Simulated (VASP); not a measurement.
Runs of VASP 6.6.1 on Se. The structure is that of space group P4/mmm (No. 123), or close to it. The cells are those of the table. 

```csv
cell,gap on the mesh (eV),pressure (GPa)
"a = 3.155, b = 3.155, c = 2.231 Å, 1 atom",none,14.8
"a = 2.967, b = 2.967, c = 2.522 Å, 1 atom",none,(a)
"a = 3.053, b = 3.053, c = 2.382 Å, 1 atom",none,4.9
"a = 2.504, b = 2.504, c = 3.541 Å, 1 atom",none,(b)
"a = 2.645, b = 2.645, c = 3.174 Å, 1 atom",none,-0.3
"a = 2.575, b = 2.575, c = 3.348 Å, 1 atom",none,3.4
```

Alike in all rows: task single point; level LDA; potentials or basis VASP PAW LDA potentials, release 64 (Se); no spin polarisation; k mesh 18 × 18 × 18; cutoff (eV) 520; smearing gaussian 0.15 eV.

Question: Estimate the missing entries.

Answer: (a) 0.0; (b) 9.2.

Caveats: the stress differs along the axes, from -1 to 46 GPa (at least some runs); the stress differs along the axes, from -5 to 11 GPa (at least some runs); the stress differs along the axes, from -2 to 19 GPa (at least some runs); the stress differs along the axes, from -0 to 14 GPa (at least some runs); the stress differs along the axes, from -2 to 6 GPa (at least some runs).

A k mesh can miss the band edges, and the runs leave out spin-orbit coupling on Se.

A gap of «none» marks levels without a gap at the run's occupations.

Time and hardware: 6 timed runs behind this (LDA single point) took 25 to 60 s of wall time each (median 40 s), on one MPI rank of Intel Xeon Platinum 8488C (Sapphire Rapids). Launch command: `mpirun -np 1 vasp_std > vasp.out`. The hosts were shared with other jobs, which can slow a run.
